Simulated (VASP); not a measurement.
Set up this calculation in VASP 6.6.1, as the native input.

| Quantity | Value |
| --- | --- |
| Task | single point |
| Functional | PBEsol |
| Potentials or basis | VASP PAW PBE potentials, release 64 (Mo_sv) |
| Cutoff | 520 eV |
| k mesh | 18 × 18 × 6 |
| Occupations | gaussian, width 0.15 eV |
| Spin | no spin polarisation |
| Dipole correction | no |
| Further INCAR settings | ALGO = Fast; EDIFF = 1e-07; NBANDS = 36 |

The structure of Mo lies in POSCAR:

```
Mo
1.0
   -1.5710000000      1.5710000000     -1.5710000000
   -1.5710000000     -1.5710000000      1.5710000000
    0.0000000000      6.1779339828      6.1779339828
Mo
4
Direct
    0.0000000000      0.0000000000      0.8900224598
    0.5000000000      0.5000000000      0.1271460657
    0.0000000000      0.0000000000      0.3814381971
    0.5000000000      0.5000000000      0.6357303284
```

This cell differs from its parent crystal: the distance across one plane changed.

One way to write it, as run:

INCAR

```
SYSTEM = Mo
PREC = Accurate
ENCUT = 520
EDIFF = 1E-7
ISMEAR = 0
SIGMA = 0.15
LREAL = .FALSE.
LASPH = .TRUE.
NELM = 60
ALGO = Fast
ISIF = 2
LWAVE = .FALSE.
LCHARG = .TRUE.
GGA = PS
LELF = .TRUE.
LVHAR = .TRUE.
NBANDS = 36
```

KPOINTS

```
regular mesh
0
G
  18 18 6
  0 0 0
```

Potentials or basis: VASP PAW PBE potentials, release 64 (Mo_sv).

Run with:

```bash
$ cat potpaw_PBE.64/Mo_sv/POTCAR > POTCAR
$ mpirun -np 1 vasp_std > vasp.out
```

It gave:

```yaml
Pressure: 2.6 GPa
Largest_force: 1.204 eV/Å
Band_gap_on_the_k_mesh: zero (bands 28 and 29 overlap by 2.96 eV)
```

Caveat: the cell differs from its parent crystal (the distance across one plane changed); the PAW data sets were made with another functional, which shifts forces and pressure a little.

It took 23 min on 1 thread of AMD EPYC 7R43 64-Core Processor (Zen 3), with other jobs on the host, peak memory 0.56 GiB.
